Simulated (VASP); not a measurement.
# WS2 (P6_3/mmc) in VASP: notebook, part 2 of 2

VASP 6.6.1. Earlier steps stand in the parts before.

**3. Single point, LDA (atoms shifted along a free coordinate)**

Input file INCAR:

```
ALGO = Normal
EDIFF = 1E-6
ENCUT = 520
GGA = CA
ISIF = 2
ISMEAR = 0
LASPH = T
LCHARG = F
LREAL = F
LWAVE = F
NBANDS = 35
NELM = 80
PREC = Accurate
SIGMA = 0.05
```

Input file KPOINTS:

```
k-points
0
Gamma
  12 12 4
```

Input file POSCAR:

```
WS2
1.0
    3.0699997110      0.0000000000      0.0000000000
   -1.5349998555      2.6586977394      0.0000000000
    0.0000000000      0.0000000000     11.9320752480
W S
2 4
Direct
    0.3333333333      0.6666666667      0.2500000000
    0.6666666667      0.3333333333      0.7500000000
    0.3333333333      0.6666666667      0.6077145164
    0.6666666667      0.3333333333      0.1077145164
    0.3333333333      0.6666666667      0.8922854836
    0.6666666667      0.3333333333      0.3922854836
```

Potentials or basis: VASP PAW LDA potentials, release 64 (W_sv, S).

Command:

```bash
cat potpaw_LDA.64/W_sv/POTCAR potpaw_LDA.64/S/POTCAR > POTCAR
mpirun -np 1 vasp_std > vasp.out
```

OUTCAR:

```text
EDIFF = 1E-6
   ENCUT = 520
   GGA = CA
   ISIF = 2
   ISMEAR = 0
   LASPH = T
   LREAL = F
   NELM = 80
   PREC = Accurate

 ion  position               nearest neighbor table
   1  0.333  0.667  0.250-   4 2.45   6 2.45   4 2.45   6 2.45   4 2.45   6 2.45
   2  0.667  0.333  0.750-   3 2.45   5 2.45   3 2.45   5 2.45   3 2.45   5 2.45
   3  0.333  0.667  0.608-   2 2.45   2 2.45   2 2.45
   4  0.667  0.333  0.108-   1 2.45   1 2.45   1 2.45
   5  0.333  0.667  0.892-   2 2.45   2 2.45   2 2.45
   6  0.667  0.333  0.392-   1 2.45   1 2.45   1 2.45

  LATTYP: Found a hexagonal cell.
 ALAT       =     3.0699997110
 C/A-ratio  =     3.8866698278

  Lattice vectors:

 A1 = (   3.0699997110,   0.0000000000,   0.0000000000)
 A2 = (  -1.5349998555,   2.6586977394,   0.0000000000)
 A3 = (   0.0000000000,   0.0000000000,  11.9320752480)

Analysis of symmetry for initial positions (statically):
=====================================================================
 Subroutine PRICEL returns:
[... 185 lines left out ...]
 cond. band min:       8.8186406990   @ k =   0.1667   0.1667   0.0000
 fundamental gap:      0.5701904594
 Fermi energy:         8.4872115889

 k-point     1 :       0.0000    0.0000    0.0000
  band No.  band energies     occupation
      1     -65.6406      2.00000
      2     -65.6406      2.00000
      3     -30.1898      2.00000
      4     -30.1897      2.00000
      5     -29.8791      2.00000
      6     -29.8791      2.00000
[... 901 lines left out ...]
     34      12.4133      0.00000
     35      13.8303      0.00000

 [... further k-points ...]

------------------------ aborting loop because EDIFF is reached ----------------------------------------

  FORCE on cell =-STRESS in cart. coord.  units (eV):
  Direction    XX          YY          ZZ          XY          YZ          ZX
  --------------------------------------------------------------------------------------
  -------------------------------------------------------------------------------------
  Total       -0.4209881     -0.4209881    -11.7169619     -0.0000000      0.0000000      0.0000000
  in kB       -6.9255954     -6.9255954   -192.7535193     -0.0000000      0.0000000      0.0000000
  external PRESSURE =     -68.8682367 kB  Pullay stress =       0.0000000 kB

 VOLUME and BASIS-vectors are now :
 -----------------------------------------------------------------------------
  energy-cutoff  :      520.00
  volume of cell :       97.39
      direct lattice vectors                 reciprocal lattice vectors
     3.069999711  0.000000000  0.000000000     0.325732930  0.188061995  0.000000000
    -1.534999855  2.658697739  0.000000000     0.000000000  0.376123989  0.000000000
     0.000000000  0.000000000 11.932075248     0.000000000  0.000000000  0.083807718

 POSITION                                       TOTAL-FORCE (eV/Angst)
 -----------------------------------------------------------------------------------
     -0.00000      1.77247      2.98302         0.000000     -0.000000      0.000000
      1.53500      0.88623      8.94906         0.000000      0.000000      0.000000
     -0.00000      1.77247      7.25130         0.000000     -0.000000      2.187744
      1.53500      0.88623      1.28526        -0.000000      0.000000      2.187744
     -0.00000      1.77247     10.64682        -0.000000      0.000000     -2.187744
      1.53500      0.88623      4.68078         0.000000      0.000000     -2.187744
 -----------------------------------------------------------------------------------
    total drift:                               -0.000000      0.000000     -0.000000

  FREE ENERGIE OF THE ION-ELECTRON SYSTEM (eV)
  ---------------------------------------------------
  free  energy   TOTEN  =       -51.9075279946 eV

  energy  without entropy=      -51.9075279946  energy(sigma->0) =      -51.90752799
```

stdout:

```text
POSCAR found type information on POSCAR W S
 POSCAR found :  2 types and       6 ions
 scaLAPACK will be used
 LDA part: xc-table for (Slater(with rela. corr.)+CA(PZ))
 , standard interpolation
 POSCAR, INCAR and KPOINTS ok, starting setup
 FFT: planning ... GRIDC
 FFT: planning ... GRID_SOFT
 FFT: planning ... GRID
 WAVECAR not read
 entering main loop
```

Run time: 3.2 min. Hardware: 1 thread of Intel Xeon Platinum 8375C at 2.90GHz (Ice Lake), shared host; peak memory 0.28 GiB.

Results:

```yaml
Free_energy: -51.9075 eV
Pressure: -6.9 GPa
Largest_force: 2.188 eV/Å
Band_gap_on_the_k_mesh: 0.57 eV (least direct gap 1.35 eV)
```

Forces on the atoms (eV/Å):
```
W    0.000  0.000  0.000
W    0.000  0.000  0.000
S    0.000  0.000  2.188
S    0.000  0.000  2.188
S    0.000  0.000 -2.188
S    0.000  0.000 -2.188
```

Stress tensor (GPa, compression positive):
```
 -0.69   0.00   0.00
  0.00  -0.69   0.00
  0.00   0.00 -19.28
```

Levels at points of the mesh, in eV from the valence-band top:
| k point | band 23 | band 24 | band 25 | band 26 | band 27 | band 28 | band 29 | band 30 |
| --- | --- | --- | --- | --- | --- | --- | --- | --- |
| (0.00, 0.00, 0.00) | -1.19 | -1.19 | -0.91 | 0.00 | 2.30 | 2.30 | 2.67 | 2.67 |
| (0.50, 0.00, 0.00) | -1.62 | -1.42 | -1.41 | -0.83 | 2.42 | 2.94 | 3.05 | 3.11 |
| (0.00, 0.00, 0.50) | -1.26 | -1.26 | -0.26 | -0.26 | 2.46 | 2.46 | 2.46 | 2.46 |
| (0.50, 0.00, 0.50) | -1.48 | -1.48 | -1.12 | -1.12 | 2.89 | 2.89 | 3.06 | 3.06 |

Caveat: the cell differs from its parent crystal (atoms shifted along a free coordinate); the stress differs along the axes, from -19 to -1 GPa; spin-orbit coupling is left out, which moves the levels of the heavy elements; forces of over 1 eV/Å act on the atoms, so gaps and moduli don't describe the material at rest. A k mesh can miss the band edges.

**4. Single point, LDA**

Input file INCAR:

```
SYSTEM = WS2
ALGO     = Normal         ! electronic algorithm
EDIFF    = 1E-6           ! SCF threshold, eV
ENCUT    = 520            ! plane-wave cutoff, eV
ISIF     = 2              ! what is computed and relaxed
ISMEAR   = 0              ! smearing method
LASPH    = .TRUE.         ! aspherical terms in the spheres
LCHARG   = .TRUE.         ! write CHGCAR
LELF     = .TRUE.         ! ELF
LREAL    = .FALSE.        ! projectors in reciprocal space
LVHAR    = .TRUE.       
LWAVE    = .FALSE.        ! write WAVECAR
NBANDS   = 35             ! bands
NELM     = 100            ! most SCF steps
PREC     = Accurate       ! precision mode
SIGMA    = 0.05           ! smearing width, eV
```

Input file KPOINTS:

```
k-points
0
G
  12 12 4
  0 0 0
```

Input file POSCAR:

```
WS2
1.0
    3.0699997110      0.0000000000      0.0000000000
   -1.5349998555      2.6586977394      0.0000000000
    0.0000000000      0.0000000000     11.9320752480
W S
2 4
Direct
    0.3333333333      0.6666666667      0.2500000000
    0.6666666667      0.3333333333      0.7500000000
    0.3333333333      0.6666666667      0.6214323947
    0.6666666667      0.3333333333      0.1214323947
    0.3333333333      0.6666666667      0.8785676053
    0.6666666667      0.3333333333      0.3785676053
```

Potentials or basis: VASP PAW LDA potentials, release 64 (W_sv, S).

Command:

```bash
cat potpaw_LDA.64/W_sv/POTCAR potpaw_LDA.64/S/POTCAR > POTCAR
mpirun -np 1 vasp_std > vasp.out
```

OUTCAR:

```text
SYSTEM = WS2
   EDIFF = 1E-6
   ENCUT = 520
   ISIF = 2
   ISMEAR = 0
   LASPH = .TRUE.
   LREAL = .FALSE.
   NELM = 100
   PREC = Accurate

 ion  position               nearest neighbor table
   1  0.333  0.667  0.250-   4 2.34   6 2.34   4 2.34   6 2.34   4 2.34   6 2.34
   2  0.667  0.333  0.750-   3 2.34   5 2.34   3 2.34   5 2.34   3 2.34   5 2.34
   3  0.333  0.667  0.621-   2 2.34   2 2.34   2 2.34
   4  0.667  0.333  0.121-   1 2.34   1 2.34   1 2.34
   5  0.333  0.667  0.879-   2 2.34   2 2.34   2 2.34
   6  0.667  0.333  0.379-   1 2.34   1 2.34   1 2.34

  LATTYP: Found a hexagonal cell.
 ALAT       =     3.0699997110
 C/A-ratio  =     3.8866698278

  Lattice vectors:

 A1 = (   3.0699997110,   0.0000000000,   0.0000000000)
 A2 = (  -1.5349998555,   2.6586977394,   0.0000000000)
 A3 = (   0.0000000000,   0.0000000000,  11.9320752480)

Analysis of symmetry for initial positions (statically):
=====================================================================
 Subroutine PRICEL returns:
 Original cell was already a primitive cell.

 Routine SETGRP: Setting up the symmetry group for a
 hexagonal supercell.

 Subroutine GETGRP returns: Found 24 space group operations
 (whereof 12 operations were pure point group operations)
 out of a pool of 24 trial point group operations.

The static configuration has the point symmetry D_3d.
 The point group associated with its full space group is D_6h.

Analysis of symmetry for dynamics (positions and initial velocities):
=====================================================================
 Subroutine PRICEL returns:
 Original cell was already a primitive cell.

 Routine SETGRP: Setting up the symmetry group for a
 hexagonal supercell.

 Subroutine GETGRP returns: Found 24 space group operations
 (whereof 12 operations were pure point group operations)
 out of a pool of 24 trial point group operations.

The dynamic configuration has the point symmetry D_3d.
 The point group associated with its full space group is D_6h.

 Subroutine INISYM returns: Found 24 space group operations
 (whereof 12 operations are pure point group operations),
 and found     1 'primitive' translations

----------------------------------------------------------------------------------------

                                     Primitive cell

  volume of cell :      97.3920

  direct lattice vectors                    reciprocal lattice vectors
     3.069999711  0.000000000  0.000000000     0.325732930  0.188061995  0.000000000
    -1.534999855  2.658697739  0.000000000     0.000000000  0.376123989  0.000000000
     0.000000000  0.000000000 11.932075248     0.000000000  0.000000000  0.083807718

  length of vectors
     3.069999711  3.069999711 11.932075248     0.376123989  0.376123989  0.083807718

  position of ions in fractional coordinates (direct lattice)
     0.333333333  0.666666667  0.250000000
     0.666666667  0.333333333  0.750000000
     0.333333333  0.666666667  0.621432395
     0.666666667  0.333333333  0.121432395
     0.333333333  0.666666667  0.878567605
     0.666666667  0.333333333  0.378567605

  ion indices of the primitive-cell ions
   primitive index   ion index
                 1           1
                 2           2
                 3           3
                 4           4
                 5           5
                 6           6

[... 33 lines left out ...]
  0.416667  0.000000  0.000000      6.000000
[... 16 lines left out ...]
  0.250000  0.000000  0.250000     12.000000
  0.333333  0.000000  0.250000     12.000000
 [... further k-points ...]
   k-points           NKPTS =     57   k-points in BZ     NKDIM =     57   number of bands    NBANDS=     35
   number of dos      NEDOS =    301   number of ions     NIONS =      6
   total plane-waves  NPLWV =  51840
   dimension x,y,z NGX =    24 NGY =   24 NGZ =   90
   dimension x,y,z NGXF=    48 NGYF=   48 NGZF=  180
   ions per type =               2   4
   NGX,Y,Z   is equivalent  to a cutoff of  13.00, 13.00, 12.54 a.u.
   NGXF,Y,Z  is equivalent  to a cutoff of  25.99, 25.99, 25.08 a.u.
 SYSTEM =  WS2
   PREC   = accura    normal or accurate (medium, high low for compatibility)
   ISTART =      0    job   : 0-new  1-cont  2-samecut
   ICHARG =      2    charge: 1-file 2-atom 10-const
   ISPIN  =      1    spin polarized calculation?
   LNONCOLLINEAR =      F non collinear calculations
   LSORBIT =      F    spin-orbit coupling
   LASPH  =      T    aspherical Exc in radial PAW
   ENCUT  =  520.0 eV  38.22 Ry    6.18 a.u.   5.71  5.71 22.19*2*pi/ulx,y,z
   NELM   =    100;   NELMIN=  2; NELMDL= -5     # of ELM steps
   EDIFF  = 0.1E-05   stopping-criterion for ELM
   LREAL  =      F    real-space projection
   EDIFFG = 0.1E-04   stopping-criterion for IOM
   NSW    =      0    number of steps for IOM
   IBRION =     -1    ionic relax: 0-MD 1-quasi-New 2-CG
   NFREE  =      0    steps in history (QN), initial steepest desc. (CG)
   ISIF   =      2    stress and relaxation
   ISYM   =      2    0-nonsym 1-usesym 2-fastsym
   POTIM  = 0.5000    time-step for ionic-motion
   TEBEG  =    0.0;   TEEND  =   0.0 temperature during run
   PSTRESS=    0.0 pullay stress
   NELECT =      52.0000    total number of electrons
   NUPDOWN=      -1.0000    fix difference up-down
   EMIN   =  10.00;   EMAX   =-10.00  energy-range for DOS
   EFERMI =   0.00;   METHOD = LEGACY
   ISMEAR =     0;   SIGMA  =   0.05  broadening in eV -4-tet -1-fermi 0-gaus
   EFERMI_NEDOS =   21; number of points for ismear=-14 and -15
   IALGO  =     38    algorithm
   IMIX   =      4    mixing-type and parameters
     AMIX     =   0.40;   BMIX     =  1.00
     AMIX_MAG =   1.60;   BMIX_MAG =  1.00
  volume/ion in A,a.u.               =      16.23       109.54
  Fermi-wavevector in a.u.,A,eV,Ry     =   1.328112  2.509769 23.999081  1.763883
  Thomas-Fermi vector in A             =   2.457374
   LORBIT       =      0    0 simple, 1 ext, 2 COOP (PROOUT), +10 PAW based schemes
   GGA     = CA    functional components
   LHFCALC =     F    Hartree Fock is set to
   AEXX    =    0.0000 exact exchange contribution
   IVDW    =     0    specifies the selected vdW correction
   LEPSILON=     F    determine dielectric tensor
   LRPA    =     F    only Hartree local field effects (RPA)
 non-spin polarized calculation
 Gauss-broadening in eV      SIGMA  =   0.05
  energy-cutoff  :      520.00
  volume of cell :       97.39
 maximum number of plane-waves:      2638
 NGX is ok and might be reduce to    24

 number of electron      52.0000002 magnetization

 Free energy of the ion-electron system (eV)
  ---------------------------------------------------
  ext. energy  EPLUGINS =         0.00000000
  ---------------------------------------------------
  free energy    TOTEN  =       -52.32670082 eV

  energy without entropy =      -52.32670082  energy(sigma->0) =      -52.32670082

 E-fermi :   8.8676     XC(G=0): -11.6901

 val. band max:        8.5878741649   @ k =   0.0000   0.0000   0.0000
 cond. band min:       9.3644587063   @ k =   0.1667   0.1667   0.0000
 fundamental gap:      0.7765845414
 Fermi energy:         8.8675590017

 k-point     1 :       0.0000    0.0000    0.0000
  band No.  band energies     occupation
      1     -65.5456      2.00000
      2     -65.5456      2.00000
      3     -30.1886      2.00000
      4     -30.1885      2.00000
      5     -29.8998      2.00000
      6     -29.8998      2.00000
[... 901 lines left out ...]
     34      12.9343      0.00000
     35      14.4532      0.00000

 [... further k-points ...]

------------------------ aborting loop because EDIFF is reached ----------------------------------------

  FORCE on cell =-STRESS in cart. coord.  units (eV):
  Direction    XX          YY          ZZ          XY          YZ          ZX
  --------------------------------------------------------------------------------------
  -------------------------------------------------------------------------------------
  Total        6.8455292      6.8455292      7.4694429      0.0000000      0.0000000      0.0000000
  in kB      112.6145036    112.6145036    122.8783889      0.0000000      0.0000000      0.0000000
  external PRESSURE =     116.0357987 kB  Pullay stress =       0.0000000 kB

 VOLUME and BASIS-vectors are now :
 -----------------------------------------------------------------------------
  energy-cutoff  :      520.00
  volume of cell :       97.39
      direct lattice vectors                 reciprocal lattice vectors
     3.069999711  0.000000000  0.000000000     0.325732930  0.188061995  0.000000000
    -1.534999855  2.658697739  0.000000000     0.000000000  0.376123989  0.000000000
     0.000000000  0.000000000 11.932075248     0.000000000  0.000000000  0.083807718

 POSITION                                       TOTAL-FORCE (eV/Angst)
 -----------------------------------------------------------------------------------
     -0.00000      1.77247      2.98302         0.000000      0.000000      0.000000
      1.53500      0.88623      8.94906        -0.000000      0.000000      0.000000
     -0.00000      1.77247      7.41498         0.000000     -0.000000     -1.128638
      1.53500      0.88623      1.44894        -0.000000      0.000000     -1.128638
     -0.00000      1.77247     10.48313        -0.000000     -0.000000      1.128638
      1.53500      0.88623      4.51710         0.000000      0.000000      1.128638
 -----------------------------------------------------------------------------------
    total drift:                               -0.000000      0.000000     -0.000000

  FREE ENERGIE OF THE ION-ELECTRON SYSTEM (eV)
  ---------------------------------------------------
  free  energy   TOTEN  =       -52.3267008160 eV

  energy  without entropy=      -52.3267008160  energy(sigma->0) =      -52.32670082
```

Run time: 3.1 min. Hardware: 1 thread of Intel Xeon Platinum 8375C at 2.90GHz (Ice Lake), shared host; peak memory 0.28 GiB.

Results:

| Property | Result |
| --- | --- |
| Free energy | -52.3267 eV |
| Pressure | 11.6 GPa |
| Largest force | 1.129 eV/Å |
| Band gap on the k mesh | 0.78 eV (least direct gap 2.02 eV) |

Forces on the atoms (eV/Å):
```
W    0.000  0.000  0.000
W    0.000  0.000  0.000
S    0.000  0.000 -1.129
S    0.000  0.000 -1.129
S    0.000  0.000  1.129
S    0.000  0.000  1.129
```

Stress tensor (GPa, compression positive):
```
11.26  0.00  0.00
 0.00 11.26  0.00
 0.00  0.00 12.29
```

Caveat: the cell stands under pressure; spin-orbit coupling is left out, which moves the levels of the heavy elements; forces of over 1 eV/Å act on the atoms, so gaps and moduli don't describe the material at rest.

**5. The runs side by side**

| cell | gap on the mesh (eV) | pressure (GPa) | largest force (eV/Å) |
| --- | --- | --- | --- |
| as given, atomic positions A | 0.63 | 24.0 | 3.34 |
| as given, atomic positions B | 0.57 | -6.9 | 2.19 |
| as given, atomic positions C | 0.78 | 11.6 | 1.13 |

Alike in all rows: task single point; level LDA; potentials or basis VASP PAW LDA potentials, release 64 (W_sv, S); no spin polarisation; k mesh 12 × 12 × 4; cutoff (eV) 520; smearing gaussian 0.05 eV.

Caveats: spin-orbit coupling is left out, which moves the levels of the heavy elements; forces of over 1 eV/Å act on the atoms, so gaps and moduli don't describe the material at rest; the stress differs along the axes, from 20 to 32 GPa (at least some runs); the stress differs along the axes, from -19 to -1 GPa (at least some runs); the cell stands under pressure (at least some runs).

Total energies depend on the potentials used, so only differences within one code and one set of settings carry meaning.
